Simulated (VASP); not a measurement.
# CuI (F-43m) in VASP: single point with PBE

Aim: the single point of CuI with PBE.

Everything below comes from runs of VASP 6.6.1. Logs are shortened: lines on timing, memory, paths and dates and some standing lists are left out, and cuts for length are marked.

## 1. The cell of the first run

The structure is cubic, space group F-43m (No. 216). The conventional cell has a = 6.081 Å, b = 6.081 Å, c = 6.081 Å, α = 90.00°, β = 90.00°, γ = 90.00°. Cu (site symmetry -43m) has 4 I at 2.63 Å within 3.5 Å. I (site symmetry -43m) has 4 Cu at 2.63 Å within 3.5 Å.

## 2. Single point, PBE

The input, INCAR:

```
SYSTEM = CuI
  PREC = Accurate
  ENCUT = 600
  EDIFF = 1E-6
  ISMEAR = 0
  SIGMA = 0.02
  LREAL = .FALSE.
  LASPH = .TRUE.
  NELM = 120
  ALGO = Normal
  ISIF = 2
  LWAVE = .FALSE.
  LCHARG = .FALSE.
  GGA = PE
  NBANDS = 16
  GGA_COMPAT = .FALSE.
```

The input, KPOINTS:

```
Automatic mesh
0
G
  8 8 8
  0 0 0
```

The input, POSCAR:

```
CuI
1.0
    0.0000000000      3.0402834021      3.0402834021
    3.0402834021      0.0000000000      3.0402834021
    3.0402834021      3.0402834021      0.0000000000
Cu I
1 1
Direct
    0.2500000000      0.2500000000      0.2500000000
    0.0000000000      0.0000000000      0.0000000000
```

Potentials or basis: VASP PAW PBE potentials, release 64 (Cu, I).

Command:

```sh
$ cat potpaw_PBE.64/Cu/POTCAR potpaw_PBE.64/I/POTCAR > POTCAR
$ mpirun -np 1 vasp_std > vasp.out
```

OUTCAR:

```text
SYSTEM = CuI
   PREC = Accurate
   ENCUT = 600
   EDIFF = 1E-6
   ISMEAR = 0
   LREAL = .FALSE.
   LASPH = .TRUE.
   NELM = 120
   ISIF = 2
   GGA = PE

 ion  position               nearest neighbor table
   1  0.250  0.250  0.250-   2 2.63   2 2.63   2 2.63   2 2.63
   2  0.000  0.000  0.000-   1 2.63   1 2.63   1 2.63   1 2.63

  LATTYP: Found a face centered cubic cell.
 ALAT       =     6.0805668042

  Lattice vectors:

 A1 = (   0.0000000000,   3.0402834021,   3.0402834021)
 A2 = (   3.0402834021,   0.0000000000,   3.0402834021)
 A3 = (   3.0402834021,   3.0402834021,   0.0000000000)

Analysis of symmetry for initial positions (statically):
=====================================================================
 Subroutine PRICEL returns:
 Original cell was already a primitive cell.

 Routine SETGRP: Setting up the symmetry group for a
 face centered cubic supercell.

 Subroutine GETGRP returns: Found 24 space group operations
 (whereof 24 operations were pure point group operations)
 out of a pool of 48 trial point group operations.

The static configuration has the point symmetry T_d .

Analysis of symmetry for dynamics (positions and initial velocities):
=====================================================================
 Subroutine PRICEL returns:
 Original cell was already a primitive cell.

 Routine SETGRP: Setting up the symmetry group for a
 face centered cubic supercell.

 Subroutine GETGRP returns: Found 24 space group operations
 (whereof 24 operations were pure point group operations)
 out of a pool of 48 trial point group operations.

The dynamic configuration has the point symmetry T_d .

 Subroutine INISYM returns: Found 24 space group operations
 (whereof 24 operations are pure point group operations),
 and found     1 'primitive' translations

----------------------------------------------------------------------------------------

                                     Primitive cell

  volume of cell :      56.2046

  direct lattice vectors                    reciprocal lattice vectors
     0.000000000  3.040283402  3.040283402    -0.164458353  0.164458353  0.164458353
     3.040283402  0.000000000  3.040283402     0.164458353 -0.164458353  0.164458353
     3.040283402  3.040283402  0.000000000     0.164458353  0.164458353 -0.164458353

  length of vectors
     4.299610021  4.299610021  4.299610021     0.284850223  0.284850223  0.284850223

  position of ions in fractional coordinates (direct lattice)
     0.250000000  0.250000000  0.250000000
     0.000000000  0.000000000  0.000000000

  ion indices of the primitive-cell ions
   primitive index   ion index
                 1           1
                 2           2

----------------------------------------------------------------------------------------

 KPOINTS: Automatic mesh

Automatic generation of k-mesh.
 Grid dimensions read from file:
 generate k-points for:    8    8    8

 Generating k-lattice:

  Cartesian coordinates                     Fractional coordinates (reciprocal lattice)
    -0.020557294  0.020557294  0.020557294     0.125000000  0.000000000  0.000000000
     0.020557294 -0.020557294  0.020557294     0.000000000  0.125000000  0.000000000
     0.020557294  0.020557294 -0.020557294     0.000000000  0.000000000  0.125000000

  Length of vectors
     0.035606278  0.035606278  0.035606278

  Shift w.r.t. Gamma in fractional coordinates (k-lattice)
     0.000000000  0.000000000  0.000000000

 Subroutine IBZKPT returns following result:
 ===========================================

 Found     29 irreducible k-points:

 Following reciprocal coordinates:
            Coordinates               Weight
  0.000000  0.000000  0.000000      1.000000
  0.125000  0.000000  0.000000      8.000000
  0.250000  0.000000  0.000000      8.000000
  0.375000  0.000000  0.000000      8.000000
  0.500000  0.000000  0.000000      4.000000
  0.125000  0.125000  0.000000      6.000000
[... 16 lines left out ...]
  0.500000  0.250000  0.125000     48.000000
 -0.375000  0.250000  0.125000     24.000000
 [... further k-points ...]
   k-points           NKPTS =     29   k-points in BZ     NKDIM =     29   number of bands    NBANDS=     16
   number of dos      NEDOS =    301   number of ions     NIONS =      2
   total plane-waves  NPLWV =  46656
   dimension x,y,z NGX =    36 NGY =   36 NGZ =   36
   dimension x,y,z NGXF=    72 NGYF=   72 NGZF=   72
   ions per type =               1   1
   NGX,Y,Z   is equivalent  to a cutoff of  13.92, 13.92, 13.92 a.u.
   NGXF,Y,Z  is equivalent  to a cutoff of  27.84, 27.84, 27.84 a.u.
 SYSTEM =  CuI
   PREC   = accura    normal or accurate (medium, high low for compatibility)
   ISTART =      0    job   : 0-new  1-cont  2-samecut
   ICHARG =      2    charge: 1-file 2-atom 10-const
   ISPIN  =      1    spin polarized calculation?
   LNONCOLLINEAR =      F non collinear calculations
   LSORBIT =      F    spin-orbit coupling
   LASPH  =      T    aspherical Exc in radial PAW
   ENCUT  =  600.0 eV  44.10 Ry    6.64 a.u.   8.59  8.59  8.59*2*pi/ulx,y,z
   NELM   =    120;   NELMIN=  2; NELMDL= -5     # of ELM steps
   EDIFF  = 0.1E-05   stopping-criterion for ELM
   LREAL  =      F    real-space projection
   EDIFFG = 0.1E-04   stopping-criterion for IOM
   NSW    =      0    number of steps for IOM
   IBRION =     -1    ionic relax: 0-MD 1-quasi-New 2-CG
   NFREE  =      0    steps in history (QN), initial steepest desc. (CG)
   ISIF   =      2    stress and relaxation
   ISYM   =      2    0-nonsym 1-usesym 2-fastsym
   POTIM  = 0.5000    time-step for ionic-motion
   TEBEG  =    0.0;   TEEND  =   0.0 temperature during run
   PSTRESS=    0.0 pullay stress
   NELECT =      18.0000    total number of electrons
   NUPDOWN=      -1.0000    fix difference up-down
   EMIN   =  10.00;   EMAX   =-10.00  energy-range for DOS
   EFERMI =   0.00;   METHOD = LEGACY
   ISMEAR =     0;   SIGMA  =   0.02  broadening in eV -4-tet -1-fermi 0-gaus
   EFERMI_NEDOS =   21; number of points for ismear=-14 and -15
   IALGO  =     38    algorithm
   IMIX   =      4    mixing-type and parameters
     AMIX     =   0.40;   BMIX     =  1.00
     AMIX_MAG =   1.60;   BMIX_MAG =  1.00
  volume/ion in A,a.u.               =      28.10       189.64
  Fermi-wavevector in a.u.,A,eV,Ry     =   1.120061  2.116608 17.069001  1.254536
  Thomas-Fermi vector in A             =   2.256704
   LORBIT       =      0    0 simple, 1 ext, 2 COOP (PROOUT), +10 PAW based schemes
   GGA     = PE    functional components
   LHFCALC =     F    Hartree Fock is set to
   AEXX    =    0.0000 exact exchange contribution
   IVDW    =     0    specifies the selected vdW correction
   LEPSILON=     F    determine dielectric tensor
   LRPA    =     F    only Hartree local field effects (RPA)
 non-spin polarized calculation
 Gauss-broadening in eV      SIGMA  =   0.02
  energy-cutoff  :      600.00
  volume of cell :       56.20
 maximum number of plane-waves:      1895
 NGX is ok and might be reduce to    36

 number of electron      18.0000008 magnetization

 Free energy of the ion-electron system (eV)
  ---------------------------------------------------
  ext. energy  EPLUGINS =         0.00000000
  ---------------------------------------------------
  free energy    TOTEN  =        -5.56258292 eV

  energy without entropy =       -5.56258292  energy(sigma->0) =       -5.56258292

 E-fermi :   4.4510     XC(G=0):  -8.8975

 val. band max:        4.3350672297   @ k =   0.0000   0.0000   0.0000
 cond. band min:       5.4570173609   @ k =   0.0000   0.0000   0.0000
 fundamental gap:      1.1219501312
 Fermi energy:         4.4509991644

 k-point     1 :       0.0000    0.0000    0.0000
  band No.  band energies     occupation
      1      -9.6273      2.00000
      2       0.7362      2.00000
      3       0.7362      2.00000
      4       0.7362      2.00000
      5       2.5181      2.00000
      6       2.5181      2.00000
[... 8 lines left out ...]
     15      13.8988      0.00000
     16      13.8988      0.00000

 k-point     2 :       0.1250    0.0000    0.0000
  band No.  band energies     occupation
      1      -9.5564      2.00000
      2       0.4412      2.00000
      3       0.7415      2.00000
      4       0.7415      2.00000
      5       2.5121      2.00000
      6       2.5121      2.00000
[... 8 lines left out ...]
     15      13.2513      0.00000
     16      13.2562      0.00000

 k-point     3 :       0.2500    0.0000    0.0000
  band No.  band energies     occupation
      1      -9.3750      2.00000
      2      -0.2546      2.00000
      3       0.7514      2.00000
      4       0.7514      2.00000
      5       2.5093      2.00000
      6       2.5093      2.00000
[... 8 lines left out ...]
     15      13.0509      0.00000
     16      13.2561      0.00000

 k-point     4 :       0.3750    0.0000    0.0000
  band No.  band energies     occupation
      1      -9.1764      2.00000
      2      -0.9219      2.00000
      3       0.7566      2.00000
      4       0.7566      2.00000
      5       2.5285      2.00000
      6       2.5285      2.00000
[... 8 lines left out ...]
     15      13.9568      0.00000
     16      13.9568      0.00000
[... 324 lines left out ...]
 k-point    22 :       0.3750    0.2500    0.1250
  band No.  band energies     occupation
      1      -9.2344      2.00000
      2      -0.4546      2.00000
      3       0.5197      2.00000
      4       0.7354      2.00000
      5       2.4505      2.00000
      6       2.5546      2.00000
[... 8 lines left out ...]
     15      14.5856      0.00000
     16      15.6302      0.00000

 k-point    23 :       0.5000    0.2500    0.1250
  band No.  band energies     occupation
      1      -9.0697      2.00000
      2      -0.7917      2.00000
      3       0.2975      2.00000
      4       0.7205      2.00000
      5       2.4729      2.00000
      6       2.5332      2.00000
[... 8 lines left out ...]
     15      14.9553      0.00000
     16      15.7897      0.00000

 k-point    24 :      -0.3750    0.2500    0.1250
  band No.  band energies     occupation
      1      -8.9976      2.00000
      2      -0.9348      2.00000
      3       0.2010      2.00000
      4       0.7072      2.00000
      5       2.4556      2.00000
      6       2.5294      2.00000
[... 8 lines left out ...]
     15      15.0648      0.00000
     16      15.6126      0.00000

 [... further k-points ...]

------------------------ aborting loop because EDIFF is reached ----------------------------------------

  FORCE on cell =-STRESS in cart. coord.  units (eV):
  Direction    XX          YY          ZZ          XY          YZ          ZX
  --------------------------------------------------------------------------------------
  -------------------------------------------------------------------------------------
  Total        0.1251577      0.1251577      0.1251577     -0.0000000     -0.0000000      0.0000000
  in kB        3.5677613      3.5677613      3.5677613     -0.0000000     -0.0000000      0.0000000
  external PRESSURE =       3.5677613 kB  Pullay stress =       0.0000000 kB

 VOLUME and BASIS-vectors are now :
 -----------------------------------------------------------------------------
  energy-cutoff  :      600.00
  volume of cell :       56.20
      direct lattice vectors                 reciprocal lattice vectors
     0.000000000  3.040283402  3.040283402    -0.164458353  0.164458353  0.164458353
     3.040283402  0.000000000  3.040283402     0.164458353 -0.164458353  0.164458353
     3.040283402  3.040283402  0.000000000     0.164458353  0.164458353 -0.164458353

 POSITION                                       TOTAL-FORCE (eV/Angst)
 -----------------------------------------------------------------------------------
      1.52014      1.52014      1.52014        -0.000000     -0.000000     -0.000000
      0.00000      0.00000      0.00000         0.000000      0.000000      0.000000
 -----------------------------------------------------------------------------------
    total drift:                                0.000000      0.000000      0.000000

  FREE ENERGIE OF THE ION-ELECTRON SYSTEM (eV)
  ---------------------------------------------------
  free  energy   TOTEN  =        -5.5625829179 eV

  energy  without entropy=       -5.5625829179  energy(sigma->0) =       -5.56258292
```

It took 32 s on 1 thread of Intel Xeon 8481C, shared host; peak memory 0.22 GiB.

What came out:

| Item | Value |
| --- | --- |
| Free energy | -5.5626 eV |
| Pressure | 0.4 GPa |
| Band gap on the k mesh | 1.12 eV |

Caveat: spin-orbit coupling is left out, which moves the levels of the heavy elements.
